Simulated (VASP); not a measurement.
A run of VASP 6.6.1 is set up as follows.

INCAR

```
  PREC = Accurate
  ENCUT = 520
  EDIFF = 1E-6
  ISMEAR = 0
  SIGMA = 0.1
  LREAL = False
  LASPH = True
  NELM = 100
  ALGO = Normal
  ISIF = 2
  LWAVE = False
  LCHARG = True
  GGA = PE
  LELF = True
  LVHAR = True
  NBANDS = 59
```

Contents of KPOINTS:

```
Automatic mesh
0
Gamma
  9 9 1
```

The input POSCAR:

```
Bi2Te3
1.0
    4.4688131177      0.0000000000      0.0000000000
   -2.2344065589      3.8701056847      0.0000000000
    0.0000000000      0.0000000000     25.4659178032
Bi Te
4 6
Direct
    0.6666666667      0.3333333333      0.1570726816
    0.0000000000      0.0000000000      0.4558741354
    0.3333333333      0.6666666667      0.5441258646
    0.6666666667      0.3333333333      0.8429273184
    0.0000000000      0.0000000000      0.2274245605
    0.3333333333      0.6666666667      0.3064739931
    0.6666666667      0.3333333333      0.3855218432
    0.6666666667      0.3333333333      0.6144777435
    0.0000000000      0.0000000000      0.6935271761
    0.3333333333      0.6666666667      0.7725750262
```

Potentials or basis: VASP PAW PBE potentials, release 64 (Bi_d, Te).

Launch:

```sh
$ cat potpaw_PBE.64/Bi_d/POTCAR potpaw_PBE.64/Te/POTCAR > POTCAR
$ mpirun -np 1 vasp_std > vasp.out
```

Task: Predict the band gap on the k mesh.

Result: Zero (bands 48 and 49 overlap by 0.15 eV).

Task: Predict the largest force.

Result: 0.332 eV/Å.

Forces on the atoms (eV/Å):
```
Bi   0.000  0.000  0.332
Bi   0.000  0.000 -0.162
Bi   0.000  0.000  0.162
Bi   0.000  0.000 -0.332
Te   0.000  0.000 -0.322
Te   0.000  0.000 -0.041
Te   0.000  0.000  0.146
Te   0.000  0.000 -0.146
Te   0.000  0.000  0.041
Te   0.000  0.000  0.322
```

Caveat: there is no dipole correction, which matters where the two faces differ; spin-orbit coupling is left out, which moves the levels of the heavy elements.

Time and hardware: the PBE single point behind this (10 atoms in its input) took 16 min (wall time) on one MPI rank of Intel Xeon 8259CL. The host was shared with other jobs, which can slow a run.
